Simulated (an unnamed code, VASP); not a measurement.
**One calculation of TiSb, two programs**

Contents of INCAR:

```
SYSTEM = TiSb
ALGO = Normal
EDIFF = 1E-8
ENCUT = 520
ISIF = 2
ISMEAR = -1
LASPH = .True.
LCHARG = .False.
LEFG = .True.
LREAL = .False.
LWAVE = .False.
NBANDS = 25
NELM = 80
PREC = Accurate
SIGMA = 0.03
```

The input KPOINTS:

```
k-points
0
Gamma
  12 12 7
  0 0 0
```

POSCAR

```
TiSb
1.0
    4.0622661257      0.0000000000      0.0000000000
   -2.0311330629      3.5180256618      0.0000000000
    0.0000000000      0.0000000000      6.2836000000
Ti Sb
2 2
Direct
    0.0000000000      0.0000000000      0.0000000000
    0.0000000000      0.0000000000      0.5000000000
    0.3333333333      0.6666666667      0.2500000000
    0.6666666667      0.3333333333      0.7500000000
```

Input for the unnamed code:

```yaml
crystal:
  lattice:
    - [4.0622661257, 0.0, 0.0]
    - [-2.0311330629, 3.5180256618, 0.0]
    - [0.0, 0.0, 6.2836]
  atoms:
    - { symbol: Ti, position: [0.0, 0.0, 0.0] }
    - { symbol: Ti, position: [0.0, 0.0, 0.5] }
    - { symbol: Sb, position: [0.3333333333, 0.6666666667, 0.25] }
    - { symbol: Sb, position: [0.6666666667, 0.3333333333, 0.75] }
kpoints:
  mp_grid: { grid: [12, 12, 7] }
scf:
  occupations: { method: fermi_dirac, width: 0.03 }
hamiltonian:
  xc: lda
  pseudopotentials: { kind: paw }
output:
  forces: true
  stress: true
  eigenvalues: true
  efg: { contact_densities: true }
```

Change from the starting cell: equal xx and yy strain of -1 %, PAW files.

Alike in both runs: task electric field gradients; functional LDA; k mesh 12 × 12 × 7; occupations fermi-dirac, width 0.03 eV; no spin polarisation.

|  | VASP | unnamed code |
| --- | --- | --- |
| version | VASP 6.6.1 | unnamed code |
| potentials or method | VASP PAW LDA potentials, release 64 (Ti_sv, Sb) | PAW with the unnamed code's default frozen-core files, scalar-relativistic |
| plane-wave cutoff (eV) | 520 | 420 |
| valence electrons in the cell | 34 | 54 |

|  | VASP | unnamed code | unnamed code less VASP |
| --- | --- | --- | --- |
| pressure (GPa) | -6.9 | -7.1 | -0.25 |
| traceless stress, the component that is largest in VASP (GPa) | -0.54 | -0.57 | -0.033 |
| size of Vzz on the site where it differs most (V/Å²) | 51.9 | 55.1 | +3.21 |

LDA's correlation is that of Perdew and Zunger in VASP and of Perdew and Wang (1992) in the unnamed code. VASP's potentials hold 34 valence electrons a cell and the unnamed code's 54, so a difference there can come from the potentials and not from the codes.

Neither program's run includes spin-orbit coupling.

Cost of the runs:

- unnamed code: 13 s of wall time on 1 thread of an Arm Neoverse V1, started by `dft run input.yaml --threads 1 --pin off --max-ram 4096MiB --backend cpu --events-out ev --progress --plain --runs-dir out`.

Each time is that of a single run on a host shared with other jobs, which can slow it. A time includes anything else that the run computed. The unnamed code was a development build.
